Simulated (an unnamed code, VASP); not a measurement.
Al2O3: VASP beside the unnamed code

INCAR

```
PREC = Accurate ; ENCUT = 600
EDIFF = 1E-6 ; ISMEAR = 0
SIGMA = 0.05 ; LREAL = F
LASPH = T ; NELM = 120
ALGO = Normal ; ISIF = 2
LWAVE = F ; LCHARG = F
GGA = PE ; NBANDS = 20
GGA_COMPAT = F
```

KPOINTS

```
Automatic mesh
0
Gamma
  9 9 9
```

Contents of POSCAR:

```
Al2O3
1.0
    1.4897625081      0.8601147851      5.7295591699
   -1.4897625081      0.8601147851      5.7295591699
    0.0000000000     -1.7202295701      5.7295591699
Al O
2 3
Direct
    0.7990319293      0.7990319293      0.7990319293
    0.3067749884      0.3067749884      0.3067749884
    0.9718328400      0.9718328400      0.9718328400
    0.4178835505      0.4178835505      0.4178835505
    0.1934781351      0.1934781351      0.1934781351
```

Input for the unnamed code:

```yaml
crystal:
  lattice:
    - [1.4897625081, 0.8601147851, 5.7295591699]
    - [-1.4897625081, 0.8601147851, 5.7295591699]
    - [0.0, -1.7202295701, 5.7295591699]
  atoms:
    - { symbol: Al, position: [0.7990319293, 0.7990319293, 0.7990319293] }
    - { symbol: Al, position: [0.3067749884, 0.3067749884, 0.3067749884] }
    - { symbol: O, position: [0.97183284, 0.97183284, 0.97183284] }
    - { symbol: O, position: [0.4178835505, 0.4178835505, 0.4178835505] }
    - { symbol: O, position: [0.1934781351, 0.1934781351, 0.1934781351] }
basis:
  ecutwfc: 520.0
kpoints:
  mp_grid: { grid: [9, 9, 9] }
hamiltonian:
  xc: pbe
  pseudopotentials: { kind: paw, paw: { folder: soft_1 } }
scf:
  occupations: { method: gaussian, width: 0.05 }
output:
  forces: true
  stress: true
  eigenvalues: true
```

Alike in both runs: task single point; functional PBE; k mesh 9 × 9 × 9; occupations gaussian, width 0.05 eV; no spin polarisation.

```csv
,VASP,unnamed code
version,VASP 6.6.1,unnamed code
potentials or method,"VASP PAW PBE potentials, release 64 (Al, O), cutoff 600 eV","scalar-relativistic, plane waves, PAW"
valence electrons in the cell,24,24
```

|  | VASP | unnamed code | unnamed code less VASP |
| --- | --- | --- | --- |
| gap on the k mesh at the Fermi level (eV) | 4.26 | 4.27 | +0.003 |
| least direct gap on the mesh (eV) | 4.26 | 4.27 | +0.003 |
| pressure (GPa) | 13.4 | 13.7 | +0.24 |
| traceless stress, the component that is largest in VASP (GPa) | -2.36 | -2.30 | +0.058 |
| rms of the force components (eV/Å) | 0.998 | 0.998 | +0.0003 |

Atom by atom the forces differ by 0.002 eV/Å (rms over components).

Run times:

|  | VASP | unnamed code |
| --- | --- | --- |
| wall time | not given | 10 s |
| run on | 1 core | 1 thread |
| processor | Intel Xeon 8259CL | Intel Xeon Platinum 8259CL (Skylake/Cascade Lake) |
| launch command | `mpirun -np 1 vasp_std > vasp.out` | `dft run input.yaml --threads 1 --pin off --max-ram 2048MiB --backend cpu --events-out ev --progress --plain --runs-dir out` |

Each run was timed once on a shared host, so it is rough. A run may also have computed things that aren't shown. The unnamed code was a development build.
